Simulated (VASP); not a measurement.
# BaTiO3: single point with r2SCAN+U

Crystal: BaTiO3.

```xyz
5
Lattice="2.8277 1.6326 2.3177 -2.8277 1.6326 2.3177 0.0000 -3.2651 2.3177" Properties=species:S:1:pos:R:3 pbc="T T T"
Ba   -2.7004    1.6624    2.3728
Ti   -0.0605   -0.0667    3.6407
O    -0.0308   -1.5655    4.5301
O    -1.4487    0.8432    4.4791
O     1.4127    0.7592    4.5299
```

```json
{
  "Program": "VASP 6.6.1",
  "Task": "single point",
  "Functional": "r2SCAN",
  "Potentials or basis": "VASP PAW PBE potentials, release 64 (Ba_sv, Ti_sv, O)",
  "Cutoff": "520 eV",
  "k mesh": "7 × 7 × 7",
  "Occupations": "fermi-dirac, width 0.05 eV",
  "Spin": "no spin polarisation",
  "Hubbard terms": "Ti d U = 5.0 eV"
}
```

The pressure is 13.7 GPa and the largest force is 4.034 eV/Å. The band gap on the k mesh is 3.77 eV (least direct gap 4.29 eV).

Forces in eV/Å, atoms in the order of the input:
```
Ba  -1.413 -0.455 -0.272
Ti   1.194  2.196 -3.165
O    0.198 -2.408  1.727
O   -0.226  0.146  1.123
O    0.247  0.521  0.587
```

Stress tensor (GPa, compression positive):
```
11.22 -0.27 -0.27
-0.27 17.09 -5.60
-0.27 -5.60 12.66
```

Levels at points of the mesh, in eV from the valence-band top:
```csv
k point,band 18,band 19,band 20,band 21,band 22,band 23
"(0.00, 0.00, 0.00)",-0.64,-0.62,-0.55,3.77,3.95,4.22
```

Eigenvalues of the final occupation matrices:
```tsv
site	spin	trace	eigenvalues
site 2 d	1	0.84	0.10 0.11 0.12 0.23 0.28
site 2 d	2	0.84	0.10 0.11 0.12 0.23 0.28
```

It took 6.8 min on 1 thread of Intel(R) Xeon(R) 6975P-C (Granite Rapids), with other jobs on the host, peak memory 0.4 GiB.

Caveat: the stress differs along the axes, from 11 to 17 GPa; the PAW data sets were made with another functional, which shifts forces and pressure a little; spin-orbit coupling is left out, which moves the levels of the heavy elements. A k mesh can miss the band edges.
